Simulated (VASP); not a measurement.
# AlN (P6_3mc) in VASP: notebook, part 2 of 2

VASP 6.6.1. The steps go on from the part before.

## 3. Single point, LDA

This run uses another cell than the first one, of 10.45 Å³/atom.

Contents of INCAR:

```
SYSTEM = AlN
  ALGO = Normal
  EDIFF = 1E-6
  ENCUT = 600
  GGA_COMPAT = .False.
  ISIF = 2
  ISMEAR = 0
  LASPH = .True.
  LCHARG = .True.
  LELF = .True.
  LREAL = .False.
  LVHAR = .True.
  LWAVE = .False.
  NBANDS = 16
  NELM = 120
  PREC = Accurate
  SIGMA = 0.1
```

Contents of KPOINTS:

```
k-points
0
Gamma
  6 6 4
  0 0 0
```

Contents of POSCAR:

```
AlN
1.0
    3.1130000000      0.0000000000      0.0000000000
   -1.5565000000      2.6959370820      0.0000000000
    0.0000000000      0.0000000000      4.9810000000
Al N
2 2
Direct
    0.3333333333      0.6666666667      0.0000000000
    0.6666666667      0.3333333333      0.5000000000
    0.3333333333      0.6666666667      0.3800000000
    0.6666666667      0.3333333333      0.8800000000
```

Potentials or basis: VASP PAW LDA potentials, release 64 (Al, N).

Run with:

```sh
$ cat potpaw_LDA.64/Al/POTCAR potpaw_LDA.64/N/POTCAR > POTCAR
$ mpirun -np 1 vasp_std > vasp.out
```

OUTCAR:

```text
SYSTEM = AlN
   EDIFF = 1E-6
   ENCUT = 600
   ISIF = 2
   ISMEAR = 0
   LASPH = .True.
   LREAL = .False.
   NELM = 120
   PREC = Accurate

 ion  position               nearest neighbor table
   1  0.333  0.667  0.000-   3 1.89   4 1.89   4 1.89   4 1.89   2 3.07   2 3.07   2 3.07   2 3.07
                             2 3.07   2 3.07
   2  0.667  0.333  0.500-   4 1.89   3 1.89   3 1.89   3 1.89   1 3.07   1 3.07   1 3.07   1 3.07
                             1 3.07   1 3.07
   3  0.333  0.667  0.380-   1 1.89   2 1.89   2 1.89   2 1.89
   4  0.667  0.333  0.880-   2 1.89   1 1.89   1 1.89   1 1.89

  LATTYP: Found a hexagonal cell.
 ALAT       =     3.1130000000
 C/A-ratio  =     1.6000642467

  Lattice vectors:

 A1 = (   3.1130000000,   0.0000000000,   0.0000000000)
 A2 = (  -1.5565000000,   2.6959370820,   0.0000000000)
 A3 = (   0.0000000000,   0.0000000000,   4.9810000000)

Analysis of symmetry for initial positions (statically):
=====================================================================
 Subroutine PRICEL returns:
 Original cell was already a primitive cell.

 Routine SETGRP: Setting up the symmetry group for a
 hexagonal supercell.

 Subroutine GETGRP returns: Found 12 space group operations
 (whereof  6 operations were pure point group operations)
 out of a pool of 24 trial point group operations.

The static configuration has the point symmetry C_3v.
 The point group associated with its full space group is C_6v.

Analysis of symmetry for dynamics (positions and initial velocities):
=====================================================================
 Subroutine PRICEL returns:
 Original cell was already a primitive cell.

 Routine SETGRP: Setting up the symmetry group for a
 hexagonal supercell.

 Subroutine GETGRP returns: Found 12 space group operations
 (whereof  6 operations were pure point group operations)
 out of a pool of 24 trial point group operations.

The dynamic configuration has the point symmetry C_3v.
 The point group associated with its full space group is C_6v.

 Subroutine INISYM returns: Found 12 space group operations
 (whereof  6 operations are pure point group operations),
 and found     1 'primitive' translations

----------------------------------------------------------------------------------------

                                     Primitive cell

  volume of cell :      41.8028

  direct lattice vectors                    reciprocal lattice vectors
     3.113000000  0.000000000  0.000000000     0.321233537  0.185464269  0.000000000
    -1.556500000  2.695937082  0.000000000     0.000000000  0.370928538  0.000000000
     0.000000000  0.000000000  4.981000000     0.000000000  0.000000000  0.200762899

  length of vectors
     3.113000000  3.113000000  4.981000000     0.370928538  0.370928538  0.200762899

  position of ions in fractional coordinates (direct lattice)
     0.333333333  0.666666667  0.000000000
     0.666666667  0.333333333  0.500000000
     0.333333333  0.666666667  0.380000000
     0.666666667  0.333333333  0.880000000

  ion indices of the primitive-cell ions
   primitive index   ion index
                 1           1
                 2           2
                 3           3
                 4           4

----------------------------------------------------------------------------------------

 KPOINTS: k-points

[... 28 lines left out ...]
  0.166667  0.166667  0.000000      6.000000
  0.333333  0.166667  0.000000     12.000000
[... 13 lines left out ...]
  0.333333  0.166667  0.500000     12.000000
  0.333333  0.333333  0.500000      2.000000
   k-points           NKPTS =     21   k-points in BZ     NKDIM =     21   number of bands    NBANDS=     16
   number of dos      NEDOS =    301   number of ions     NIONS =      4
   total plane-waves  NPLWV =  31360
   dimension x,y,z NGX =    28 NGY =   28 NGZ =   40
   dimension x,y,z NGXF=    56 NGYF=   56 NGZF=   80
   ions per type =               2   2
   NGX,Y,Z   is equivalent  to a cutoff of  14.95, 14.95, 13.35 a.u.
   NGXF,Y,Z  is equivalent  to a cutoff of  29.91, 29.91, 26.70 a.u.
 SYSTEM =  AlN
   PREC   = accura    normal or accurate (medium, high low for compatibility)
   ISTART =      0    job   : 0-new  1-cont  2-samecut
   ICHARG =      2    charge: 1-file 2-atom 10-const
   ISPIN  =      1    spin polarized calculation?
   LNONCOLLINEAR =      F non collinear calculations
   LSORBIT =      F    spin-orbit coupling
   LASPH  =      T    aspherical Exc in radial PAW
   ENCUT  =  600.0 eV  44.10 Ry    6.64 a.u.   6.22  6.22  9.95*2*pi/ulx,y,z
   NELM   =    120;   NELMIN=  2; NELMDL= -5     # of ELM steps
   EDIFF  = 0.1E-05   stopping-criterion for ELM
   LREAL  =      F    real-space projection
   EDIFFG = 0.1E-04   stopping-criterion for IOM
   NSW    =      0    number of steps for IOM
   IBRION =     -1    ionic relax: 0-MD 1-quasi-New 2-CG
   NFREE  =      0    steps in history (QN), initial steepest desc. (CG)
   ISIF   =      2    stress and relaxation
   ISYM   =      2    0-nonsym 1-usesym 2-fastsym
   POTIM  = 0.5000    time-step for ionic-motion
   TEBEG  =    0.0;   TEEND  =   0.0 temperature during run
   PSTRESS=    0.0 pullay stress
   NELECT =      16.0000    total number of electrons
   NUPDOWN=      -1.0000    fix difference up-down
   EMIN   =  10.00;   EMAX   =-10.00  energy-range for DOS
   EFERMI =   0.00;   METHOD = LEGACY
   ISMEAR =     0;   SIGMA  =   0.10  broadening in eV -4-tet -1-fermi 0-gaus
   EFERMI_NEDOS =   21; number of points for ismear=-14 and -15
   IALGO  =     38    algorithm
   IMIX   =      4    mixing-type and parameters
     AMIX     =   0.40;   BMIX     =  1.00
     AMIX_MAG =   1.60;   BMIX_MAG =  1.00
  volume/ion in A,a.u.               =      10.45        70.52
  Fermi-wavevector in a.u.,A,eV,Ry     =   1.188629  2.246183 19.222843  1.412839
  Thomas-Fermi vector in A             =   2.324754
   LORBIT       =      0    0 simple, 1 ext, 2 COOP (PROOUT), +10 PAW based schemes
   GGA     = CA    functional components
   LHFCALC =     F    Hartree Fock is set to
   AEXX    =    0.0000 exact exchange contribution
   IVDW    =     0    specifies the selected vdW correction
   LEPSILON=     F    determine dielectric tensor
   LRPA    =     F    only Hartree local field effects (RPA)
 non-spin polarized calculation
 Gauss-broadening in eV      SIGMA  =   0.10
  energy-cutoff  :      600.00
  volume of cell :       41.80
 maximum number of plane-waves:      1412
 NGX is ok and might be reduce to    28

 number of electron      16.0000000 magnetization

 Free energy of the ion-electron system (eV)
  ---------------------------------------------------
  ext. energy  EPLUGINS =         0.00000000
  ---------------------------------------------------
  free energy    TOTEN  =       -32.82954803 eV

  energy without entropy =      -32.82954803  energy(sigma->0) =      -32.82954803

 E-fermi :   6.2978     XC(G=0): -11.2416

 val. band max:        5.8581332480   @ k =   0.0000   0.0000   0.0000
 cond. band min:      10.1032151110   @ k =   0.0000   0.0000   0.0000
 fundamental gap:      4.2450818630
 Fermi energy:         6.2977853542

 k-point     1 :       0.0000    0.0000    0.0000
  band No.  band energies     occupation
      1      -9.1423      2.00000
      2      -6.9197      2.00000
      3      -0.1697      2.00000
      4       5.0225      2.00000
      5       5.0225      2.00000
      6       5.6795      2.00000
[... 376 lines left out ...]
      3       0.9980      2.00000
      4       0.9980      2.00000
      5       1.9838      2.00000
      6       1.9838      2.00000
[... 8 lines left out ...]
     15      19.5465      0.00000
     16      19.5465      0.00000

------------------------ aborting loop because EDIFF is reached ----------------------------------------

  FORCE on cell =-STRESS in cart. coord.  units (eV):
  Direction    XX          YY          ZZ          XY          YZ          ZX
  --------------------------------------------------------------------------------------
  -------------------------------------------------------------------------------------
  Total       -1.2445159     -1.2445159     -0.8056391      0.0000000      0.0000000      0.0000000
  in kB      -47.6985968    -47.6985968    -30.8777525      0.0000000      0.0000000      0.0000000
  external PRESSURE =     -42.0916487 kB  Pullay stress =       0.0000000 kB

 VOLUME and BASIS-vectors are now :
 -----------------------------------------------------------------------------
  energy-cutoff  :      600.00
  volume of cell :       41.80
      direct lattice vectors                 reciprocal lattice vectors
     3.113000000  0.000000000  0.000000000     0.321233537  0.185464269  0.000000000
    -1.556500000  2.695937082  0.000000000     0.000000000  0.370928538  0.000000000
     0.000000000  0.000000000  4.981000000     0.000000000  0.000000000  0.200762899

 POSITION                                       TOTAL-FORCE (eV/Angst)
 -----------------------------------------------------------------------------------
     -0.00000      1.79729      0.00000        -0.000000      0.000000     -0.120533
      1.55650      0.89865      2.49050         0.000000     -0.000000     -0.120533
     -0.00000      1.79729      1.89278        -0.000000     -0.000000      0.120533
      1.55650      0.89865      4.38328         0.000000      0.000000      0.120533
 -----------------------------------------------------------------------------------
    total drift:                               -0.000000      0.000000      0.000487

  FREE ENERGIE OF THE ION-ELECTRON SYSTEM (eV)
  ---------------------------------------------------
  free  energy   TOTEN  =       -32.8295480335 eV

  energy  without entropy=      -32.8295480335  energy(sigma->0) =      -32.82954803
```

OSZICAR:

```text
N       E                     dE             d eps       ncg     rms          rms(c)
DAV:   1     0.418886335330E+02    0.41889E+02   -0.78850E+03   672   0.100E+03
DAV:   2    -0.343945531321E+02   -0.76283E+02   -0.71133E+02   952   0.187E+02
DAV:   3    -0.378576343116E+02   -0.34631E+01   -0.34559E+01   880   0.404E+01
DAV:   4    -0.378756894023E+02   -0.18055E-01   -0.18055E-01   792   0.353E+00
DAV:   5    -0.378758711891E+02   -0.18179E-03   -0.18179E-03   880   0.342E-01    0.122E+01
DAV:   6    -0.329427710603E+02    0.49331E+01   -0.11435E+01   704   0.240E+01    0.430E+00
DAV:   7    -0.328910930455E+02    0.51678E-01   -0.50640E-01   776   0.481E+00    0.279E+00
DAV:   8    -0.328322525472E+02    0.58840E-01   -0.70587E-02   696   0.223E+00    0.349E-01
DAV:   9    -0.328294377171E+02    0.28148E-02   -0.57299E-03   832   0.544E-01    0.220E-01
DAV:  10    -0.328295968336E+02   -0.15912E-03   -0.64136E-04   736   0.158E-01    0.108E-01
DAV:  11    -0.328295485493E+02    0.48284E-04   -0.85687E-05   744   0.683E-02    0.201E-02
DAV:  12    -0.328295480335E+02    0.51573E-06   -0.16440E-06   680   0.103E-02
   1 F= -.32829548E+02 E0= -.32829548E+02  d E =-.157911E-11
```

stdout:

```text
POSCAR found type information on POSCAR AlN
 POSCAR found :  2 types and       4 ions
 scaLAPACK will be used
 LDA part: xc-table for (Slater(with rela. corr.)+CA(PZ))
 , standard interpolation
 POSCAR, INCAR and KPOINTS ok, starting setup
 FFT: planning ... GRIDC
 FFT: planning ... GRID_SOFT
 FFT: planning ... GRID
 WAVECAR not read
 entering main loop
```

Run time: 28 s. Hardware: 1 thread of Intel Xeon (Emerald Rapids), shared host; peak memory 0.15 GiB.

What came out:

```
Free energy            : -32.8295 eV
Pressure               : -4.2 GPa
Largest force          : 0.121 eV/Å
Band gap on the k mesh : 4.25 eV
```

Forces in eV/Å, atoms in the order of the input:
```
Al   0.000  0.000 -0.121
Al   0.000  0.000 -0.121
N    0.000  0.000  0.121
N    0.000  0.000  0.121
```

Caveat: the cell stands under tension.
